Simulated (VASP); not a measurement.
Write the native input for VASP 6.6.1 that does the following.

```yaml
Task: single point
Functional: r2SCAN
Potentials_or_basis: VASP PAW PBE potentials, release 64 (Cl, K_sv)
Cutoff: 520 eV
k_mesh: 6 × 6 × 1
Occupations: gaussian, width 0.05 eV
Spin: no spin polarisation
Dipole_correction: yes
Further_INCAR_settings: ALGO = Normal; EDIFF = 1e-06; NBANDS = 46
```

The system is K4Cl5, a slab with vacuum.

```xyz
9
Lattice="4.4498 0.0000 0.0000 -2.2249 3.8536 0.0000 0.0000 0.0000 29.5330" Properties=species:S:1:pos:R:3 pbc="T T T"
Cl    0.0000    2.5691    7.6475
Cl    0.0000    0.0000   11.1526
Cl    2.2249    1.2845   14.7665
Cl    0.0000    2.5691   18.3804
Cl    0.0000    0.0000   21.8857
K     2.2249    1.2845    9.2820
K     0.0000    2.5691   12.9463
K     0.0000    0.0000   16.5866
K     2.2249    1.2845   20.2510
```

These files were run (other wordings do the same):

POSCAR

```
K4Cl5
1.0
    4.4498085198      0.0000000000      0.0000000000
   -2.2249042599      3.8536472201      0.0000000000
    0.0000000000      0.0000000000     29.5330137686
Cl K
5 4
Direct
    0.3333333333      0.6666666667      0.2589459561
    0.0000000000      0.0000000000      0.3776309819
    0.6666666667      0.3333333333      0.4999987180
    0.3333333333      0.6666666667      0.6223663700
    0.0000000000      0.0000000000      0.7410603836
    0.6666666667      0.3333333333      0.3142930164
    0.3333333333      0.6666666667      0.4383655996
    0.0000000000      0.0000000000      0.5616304837
    0.6666666667      0.3333333333      0.6857084906
```

INCAR.step1

```
SYSTEM = K4Cl5
  PREC = Accurate
  ENCUT = 520
  ISMEAR = 0
  SIGMA = 0.05
  LREAL = .False.
  LASPH = .True.
  NELM = 60
  LDIPOL = .True.
  IDIPOL = 3
  DIPOL = 0.5 0.5 0.500
  NBANDS = 46
  GGA = PE
  ALGO = Normal
  EDIFF = 1E-4
  LWAVE = .True.
  LCHARG = .False.
```

INCAR.step2

```
SYSTEM = K4Cl5
  PREC = Accurate
  ENCUT = 520
  EDIFF = 1E-6
  ISMEAR = 0
  SIGMA = 0.05
  LREAL = .False.
  LASPH = .True.
  NELM = 60
  ALGO = Normal
  ISIF = 2
  LWAVE = .False.
  LCHARG = .False.
  LDIPOL = .True.
  IDIPOL = 3
  DIPOL = 0.5 0.5 0.500
  METAGGA = R2SCAN
  LMIXTAU = .True.
  NBANDS = 46
  ISTART = 1
```

KPOINTS

```
Automatic mesh
0
Gamma
  6 6 1
  0 0 0
```

Potentials or basis: VASP PAW PBE potentials, release 64 (Cl, K_sv).

The run is started by

```console
$ cat potpaw_PBE.64/Cl/POTCAR potpaw_PBE.64/K_sv/POTCAR > POTCAR
$ cp INCAR.step1 INCAR
$ mpirun -np 1 vasp_std > vasp.out
$ cp INCAR.step2 INCAR
$ mpirun -np 1 vasp_std > vasp.out
```

It gave:

The largest force is 0.008 eV/Å and the band gap on the k mesh is zero (an odd number of electrons rules out a gap without spin polarisation).

Caveat: the PAW data sets were made with another functional, which shifts forces and pressure a little; an odd number of electrons without spin polarisation forces a metal; a magnetic or distorted state may lie lower.

It took 16 min on 1 thread of Intel(R) Xeon(R) Platinum 8488C (Sapphire Rapids) (shared host), peak memory 0.74 GiB.
